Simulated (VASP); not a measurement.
# AlN (P6_3mc) in VASP: notebook, part 2 of 2

VASP 6.6.1. The steps go on from the part before.

### Step 4. Relaxation of cell and atoms, r2SCAN

This run uses another cell than the first one, of 10.63 Å³/atom.

POSCAR

```
AlN
1.0
    3.1285881360      0.0000000000      0.0000000000
   -1.5642940680      2.7094368037      0.0000000000
    0.0000000000      0.0000000000      5.0169550000
Al N
2 2
Direct
    0.6666666700      0.3333333300      0.4992870000
    0.3333333300      0.6666666700      0.9992870000
    0.6666666700      0.3333333300      0.8807130000
    0.3333333300      0.6666666700      0.3807130000
```

INCAR.step1

```
ALGO     = Normal         # electronic algorithm
EDIFF    = 1E-4           # SCF threshold, eV
ENCUT    = 600            # plane-wave cutoff, eV
GGA      = PE             # functional
ISMEAR   = 0              # smearing method
LASPH    = T              # aspherical terms in the spheres
LCHARG   = F              # write CHGCAR
LREAL    = F              # projectors in reciprocal space
LWAVE    = T              # write WAVECAR
NELM     = 80             # most SCF steps
PREC     = Accurate       # precision mode
SIGMA    = 0.02           # smearing width, eV
```

INCAR.step2

```
ALGO     = Normal         # electronic algorithm
EDIFF    = 1E-7           # SCF threshold, eV
EDIFFG   = -0.005         # ionic threshold
ENCUT    = 600            # plane-wave cutoff, eV
IBRION   = 2              # ionic algorithm
ISIF     = 3              # what is computed and relaxed
ISMEAR   = 0              # smearing method
ISTART   = 1            
LASPH    = T              # aspherical terms in the spheres
LCHARG   = F              # write CHGCAR
LMIXTAU  = T            
LREAL    = F              # projectors in reciprocal space
LWAVE    = F              # write WAVECAR
METAGGA  = R2SCAN         # meta-GGA
NELM     = 80             # most SCF steps
NSW      = 100            # ionic steps
PREC     = Accurate       # precision mode
SIGMA    = 0.02           # smearing width, eV
```

KPOINTS

```
k-points
0
Gamma
  12 12 6
```

Started as:

```
$ cat potpaw_PBE.64/Al/POTCAR potpaw_PBE.64/N/POTCAR > POTCAR
$ cp INCAR.step1 INCAR
$ mpirun -np 1 vasp_std > vasp.out
$ cp INCAR.step2 INCAR
$ mpirun -np 1 vasp_std > vasp.out
```

It took 13 min on 1 thread of AMD EPYC 9R14 (Zen 4), shared host; peak memory 0.18 GiB.

The run converged. Its results:

* Free energy: -38.4562 eV
* Relaxed volume: 10.39 Å³/atom
* Relaxed cell: a = 3.105 Å, b = 3.105 Å, c = 4.976 Å, α = 90.00°, β = 90.00°, γ = 120.00°
* Space group after relaxing (to 0.1 Å): P6_3mc (No. 186)
* Energy gained by relaxing: 3.6 meV/atom
* Ionic steps: 7
* Pressure after relaxing: 0.0 GPa
* Band gap on the k mesh: 4.93 eV

Forces on the atoms (eV/Å):
```
Al   0.000  0.000  0.003
Al   0.000  0.000  0.003
N    0.000  0.000 -0.003
N    0.000  0.000 -0.003
```

The path:
| step | energy change (eV) | largest force (eV/Å) | pressure (GPa) | volume (Å³) |
| --- | --- | --- | --- | --- |
| 1 | 0.0000 | 0.0025 | -4.71 | 42.53 |
| 2 | -0.0001 | 0.0119 | 4.98 | 40.63 |
| 3 | -0.0145 | 0.0049 | -0.08 | 41.57 |
| 4 | -0.0145 | 0.0051 | 0.02 | 41.55 |
| 5 | -0.0145 | 0.0081 | 0.02 | 41.55 |
| 6 | -0.0145 | 0.0089 | 0.03 | 41.55 |
| 7 | -0.0145 | 0.0028 | -0.02 | 41.55 |

Final structure:
```yaml
crystal:
  lattice:
    - [3.10535, 0.00000, 0.00000]
    - [-1.55267, 2.68931, 0.00000]
    - [0.00000, 0.00000, 4.97577]
  atoms:
    - { symbol: Al, position: [0.66667, 0.33333, 0.49914] }
    - { symbol: Al, position: [0.33333, 0.66667, 0.99914] }
    - { symbol: N, position: [0.66667, 0.33333, 0.88086] }
    - { symbol: N, position: [0.33333, 0.66667, 0.38086] }
```

Levels at points of the mesh, in eV from the valence-band top:
| k point | band 6 | band 7 | band 8 | band 9 | band 10 | band 11 |
| --- | --- | --- | --- | --- | --- | --- |
| (0.00, 0.00, 0.00) | -0.23 | -0.23 | 0.00 | 4.93 | 7.55 | 11.63 |
| (0.50, 0.00, 0.00) | -2.14 | -1.77 | -0.71 | 6.45 | 6.57 | 9.06 |
| (0.00, 0.00, 0.50) | -0.57 | -0.57 | -0.57 | 7.27 | 7.27 | 11.33 |
| (0.50, 0.00, 0.50) | -1.50 | -1.39 | -1.39 | 6.00 | 6.00 | 10.16 |

Caveat: the PAW data sets were made with another functional, which shifts forces and pressure a little. A k mesh can miss the band edges.

### Step 5. Relaxation of the atoms, r2SCAN (equal strain along all axes, cell held: +4.5 %)

POSCAR

```
AlN
1.0
    3.2464984212      0.0000000000      0.0000000000
   -1.6232492106      2.8115501061      0.0000000000
    0.0000000000      0.0000000000      5.2026097555
Al N
2 2
Direct
    0.6666666667      0.3333333333      0.4995107779
    0.3333333333      0.6666666667      0.9995107779
    0.6666666667      0.3333333333      0.8804892221
    0.3333333333      0.6666666667      0.3804892221
```

INCAR.step1

```
PREC = Accurate
ENCUT = 520
ISMEAR = 0
SIGMA = 0.02
LREAL = F
LASPH = T
NELM = 80
GGA = PE
ALGO = Normal
EDIFF = 1E-4
LWAVE = T
LCHARG = F
```

INCAR.step2

```
PREC = Accurate
ENCUT = 520
EDIFF = 1E-6
ISMEAR = 0
SIGMA = 0.02
LREAL = F
LASPH = T
NELM = 80
ALGO = Normal
ISIF = 2
LWAVE = F
LCHARG = F
METAGGA = R2SCAN
LMIXTAU = T
IBRION = 2
NSW = 60
EDIFFG = -0.008
ISTART = 1
```

KPOINTS

```
Automatic mesh
0
Gamma
  12 12 6
```

Started as:

```
$ cat potpaw_PBE.64/Al/POTCAR potpaw_PBE.64/N/POTCAR > POTCAR
$ cp INCAR.step1 INCAR
$ mpirun -np 1 vasp_std > vasp.out
$ cp INCAR.step2 INCAR
$ mpirun -np 1 vasp_std > vasp.out
```

Wall time 7.3 min (1 thread of AMD EPYC, shared host); peak memory 0.15 GiB.

The run converged. Its results:

- Free energy: -38.0063 eV
- Energy gained by relaxing: 0.0 meV/atom
- Ionic steps: 2
- Pressure after relaxing: -21.9 GPa
- Band gap on the k mesh: 3.75 eV

Forces in eV/Å, atoms in the order of the input:
```
Al   0.000  0.000  0.002
Al   0.000  0.000  0.002
N    0.000  0.000 -0.002
N    0.000  0.000 -0.002
```

Stress tensor (GPa, compression positive):
```
-22.50   0.00   0.00
  0.00 -22.50   0.00
  0.00   0.00 -20.81
```

Final structure:
```xyz
4
Lattice="3.2465 0.0000 0.0000 -1.6232 2.8116 0.0000 0.0000 0.0000 5.2026" Properties=species:S:1:pos:R:3 pbc="T T T"
Al    1.6232    0.9372    2.5995
Al    0.0000    1.8744    5.2008
N     1.6232    0.9372    4.5801
N     0.0000    1.8744    1.9788
```

Levels at points of the mesh, in eV from the valence-band top:
| k point | band 4 | band 5 | band 6 | band 7 | band 8 | band 9 | band 10 | band 11 | band 12 |
| --- | --- | --- | --- | --- | --- | --- | --- | --- | --- |
| (0.00, 0.00, 0.00) | -0.80 | -0.80 | -0.17 | -0.17 | 0.00 | 3.75 | 6.38 | 10.52 | 11.08 |
| (0.50, 0.00, 0.00) | -3.91 | -3.08 | -1.94 | -1.58 | -0.65 | 6.08 | 6.13 | 7.89 | 10.27 |
| (0.00, 0.00, 0.50) | -3.15 | -0.50 | -0.50 | -0.50 | -0.50 | 6.09 | 6.09 | 10.22 | 10.22 |
| (0.50, 0.00, 0.50) | -5.16 | -1.36 | -1.36 | -1.27 | -1.27 | 5.52 | 5.52 | 9.30 | 9.30 |

Caveat: the cell differs from its parent crystal (equal strain along all axes, cell held: +4.5 %); the PAW data sets were made with another functional, which shifts forces and pressure a little.

### Step 6. Relaxation of cell and atoms, r2SCAN

POSCAR

```
AlN
1.0
    0.0000000000      0.0000000000      4.9785739302
    3.1066970521     -5.3809571379      0.0000000000
    3.1066970521      5.3809571379      0.0000000000
Al N
8 8
Direct
    0.4992049918      0.6666666667      0.3333333333
    0.4992049918      0.1666666667      0.3333333333
    0.4992049918      0.6666666667      0.8333333333
    0.4992049918      0.1666666667      0.8333333333
    0.9992049918      0.3333333333      0.1666666667
    0.9992049918      0.8333333333      0.1666666667
    0.9992049918      0.3333333333      0.6666666667
    0.9992049918      0.8333333333      0.6666666667
    0.8807950082      0.6666666667      0.3333333333
    0.8807950082      0.1666666667      0.3333333333
    0.8807950082      0.6666666667      0.8333333333
    0.8807950082      0.1666666667      0.8333333333
    0.3807950082      0.3333333333      0.1666666667
    0.3807950082      0.8333333333      0.1666666667
    0.3807950082      0.3333333333      0.6666666667
    0.3807950082      0.8333333333      0.6666666667
```

INCAR.step1

```
SYSTEM = AlN
  ALGO = Normal
  EDIFF = 1E-4
  ENCUT = 600
  GGA = PE
  ISMEAR = 0
  KPAR = 4
  LASPH = .TRUE.
  LCHARG = .FALSE.
  LREAL = Auto
  LWAVE = .TRUE.
  NELM = 100
  PREC = Accurate
  SIGMA = 0.1
```

INCAR.step2

```
SYSTEM = AlN
  ALGO = Normal
  EDIFF = 1E-7
  EDIFFG = -0.015
  ENCUT = 600
  IBRION = 2
  ISIF = 3
  ISMEAR = 0
  ISTART = 1
  KPAR = 4
  LASPH = .TRUE.
  LCHARG = .FALSE.
  LMIXTAU = .TRUE.
  LREAL = Auto
  LWAVE = .FALSE.
  METAGGA = R2SCAN
  NELM = 100
  NSW = 80
  PREC = Accurate
  SIGMA = 0.1
```

KPOINTS

```
k-points
0
G
  8 6 6
  0 0 0
```

Potentials or basis: VASP PAW PBE potentials, release 64 (Al, N).

Started as:

```
$ cat potpaw_PBE.64/Al/POTCAR potpaw_PBE.64/N/POTCAR > POTCAR
$ cp INCAR.step1 INCAR
$ mpirun -np 4 vasp_std > vasp.out
$ cp INCAR.step2 INCAR
$ mpirun -np 4 vasp_std > vasp.out
```

Wall time 35 min (4 MPI ranks of Oxide Virtual Turin-like, shared host); peak memory 0.44 GiB.

The run converged. Its results:

```
Free energy                           : -153.8244 eV
Relaxed volume                        : 10.39 Å³/atom
Relaxed cell                          : a = 4.977 Å, b = 6.211 Å, c = 6.211 Å, α = 120.00°, β = 90.00°, γ = 90.00°
Space group after relaxing (to 0.1 Å) : P6_3mc (No. 186)
Energy gained by relaxing             : 0.0 meV/atom
Ionic steps                           : 3
Pressure after relaxing               : -0.1 GPa
Band gap on the k mesh                : 4.93 eV
```

The path:
```tsv
step	energy change (eV)	largest force (eV/Å)	pressure (GPa)	volume (Å³)
1	0.0000	0.0049	-0.31	166.45
2	0.0001	0.0026	0.31	165.96
3	-0.0002	0.0017	-0.05	166.25
```

Final structure:
```xyz
16
Lattice="0.0000 0.0000 4.9767 3.1054 -5.3787 0.0000 3.1054 5.3787 0.0000" Properties=species:S:1:pos:R:3 pbc="T T T"
Al    3.1054   -1.7929    2.4843
Al    1.5527    0.8964    2.4843
Al    4.6581    0.8964    2.4843
Al    3.1054    3.5858    2.4843
Al    1.5527   -0.8964    4.9727
Al    3.1054   -3.5858    4.9727
Al    3.1054    1.7929    4.9727
Al    4.6581   -0.8964    4.9727
N     3.1054   -1.7929    4.3836
N     1.5527    0.8964    4.3836
N     4.6581    0.8964    4.3836
N     3.1054    3.5858    4.3836
N     1.5527   -0.8964    1.8952
N     3.1054   -3.5858    1.8952
N     3.1054    1.7929    1.8952
N     4.6581   -0.8964    1.8952
```

Levels at points of the mesh, in eV from the valence-band top:
| k point | band 30 | band 31 | band 32 | band 33 | band 34 | band 35 |
| --- | --- | --- | --- | --- | --- | --- |
| (0.00, 0.00, 0.00) | -0.22 | -0.22 | 0.00 | 4.93 | 6.45 | 6.45 |
| (0.50, 0.00, 0.00) | -0.56 | -0.56 | -0.56 | 6.00 | 6.00 | 6.00 |
| (0.00, 0.50, 0.00) | -0.44 | -0.43 | -0.43 | 6.38 | 6.38 | 6.95 |
| (0.50, 0.50, 0.00) | -0.98 | -0.98 | -0.98 | 7.28 | 7.28 | 7.28 |

Caveat: the PAW data sets were made with another functional, which shifts forces and pressure a little. A k mesh can miss the band edges.

### Step 7. Summary

```csv
task,cell,k mesh,cutoff (eV),smearing,gap on the mesh (eV),pressure (GPa),relaxed volume (Å³/atom)
relaxation of cell and atoms,"relaxed to 8 GPa from a = 3.071, b = 3.071, c = 4.916 Å, angles 90.0, 90.0, 120.0°, 4 atoms, atomic positions A",12 × 12 × 6,600,gaussian 0.02 eV,5.25,8.0,-
relaxation of cell and atoms,"relaxed to 3 GPa from a = 3.078, b = 3.078, c = 4.932 Å, angles 90.0, 90.0, 120.0°, 4 atoms, atomic positions B",12 × 12 × 6,600,gaussian 0.02 eV,5.06,2.9,-
relaxation of cell and atoms,"relaxed from a = 3.129, b = 3.129, c = 5.017 Å, angles 90.0, 90.0, 120.0°, 4 atoms, atomic positions C",12 × 12 × 6,600,gaussian 0.02 eV,4.93,0.0,10.39
relaxation of the atoms,"atoms relaxed from a = 3.246, b = 3.246, c = 5.203 Å, angles 90.0, 90.0, 120.0°, 4 atoms, atomic positions D",12 × 12 × 6,520,gaussian 0.02 eV,3.75,-21.9,-
relaxation of cell and atoms,"relaxed from a = 4.979, b = 6.213, c = 6.213 Å, angles 120.0, 90.0, 90.0°, 16 atoms, atomic positions E",8 × 6 × 6,600,gaussian 0.1 eV,4.93,-0.1,10.39
```

Alike in all rows: level r2SCAN; potentials or basis VASP PAW PBE potentials, release 64 (Al, N); no spin polarisation.

Caveats: the PAW data sets were made with another functional, which shifts forces and pressure a little; the cell is relaxed towards a set pressure, so the run minimises the enthalpy, not the energy (at least some runs).

Absolute energies hang on the potentials; compare differences alone.
